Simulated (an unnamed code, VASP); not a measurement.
**TiTe2 in VASP and in the unnamed code**

```
Ti Te
1.0
     3.77700    0.00000    0.00000
    -1.88850    3.27098    0.00000
     0.00000    0.00000    6.33555
Ti Te
1 2
Direct
  0.00000 0.00000 0.00000
  0.66667 0.33333 0.26280
  0.33333 0.66667 0.73720
```

Change from the starting cell: strain +0.000 along x and y, -0.025 along z, atoms carried along.

Alike in both runs: task single point; functional PBE; k mesh 12 × 12 × 8; occupations gaussian, width 0.15 eV; no spin polarisation.

```csv
,VASP,unnamed code
version,VASP 6.6.1,unnamed code
potentials or method,"VASP PAW PBE potentials, release 64 (Ti_sv, Te)","scalar-relativistic, plane waves, PAW"
plane-wave cutoff (eV),520,420
valence electrons in the cell,24,44
```

VASP gave:

```
gap on the k mesh at the Fermi level (eV)                     : none
pressure (GPa)                                                : 2.8
traceless stress, the component that is largest in VASP (GPa) : 1.53
rms of the force components (eV/Å)                            : 0.165
```

Task: What did the unnamed code give for the same quantities?

Result: gap on the k mesh at the Fermi level (eV): none; pressure (GPa): 2.8; traceless stress, the component that is largest in VASP (GPa): 1.53; rms of the force components (eV/Å): 0.160.

Atom by atom the forces differ by 0.005 eV/Å (rms over components). A gap of «none» marks a metal or a gap that the smearing closes. VASP's potentials hold 24 valence electrons a cell and the unnamed code's 44, so a difference there can come from the potentials and not from the codes.

Spin-orbit coupling is off throughout.

Cost of the runs:

|  | VASP | unnamed code |
| --- | --- | --- |
| wall time | not given | 12 s |
| run on | 1 core | 1 thread |
| processor | Intel Xeon Platinum 8259CL (Skylake/Cascade Lake) | Arm Neoverse V2 |
| launch command | `mpirun -np 1 vasp_std > vasp.out` | `dft run input.yaml --threads 1 --pin off --max-ram 2560MiB --backend cpu --events-out ev --progress --plain --runs-dir out` |

Each time is that of a single run on a host shared with other jobs, which can slow it. A run may also have computed things that aren't shown. The unnamed code was a development build.
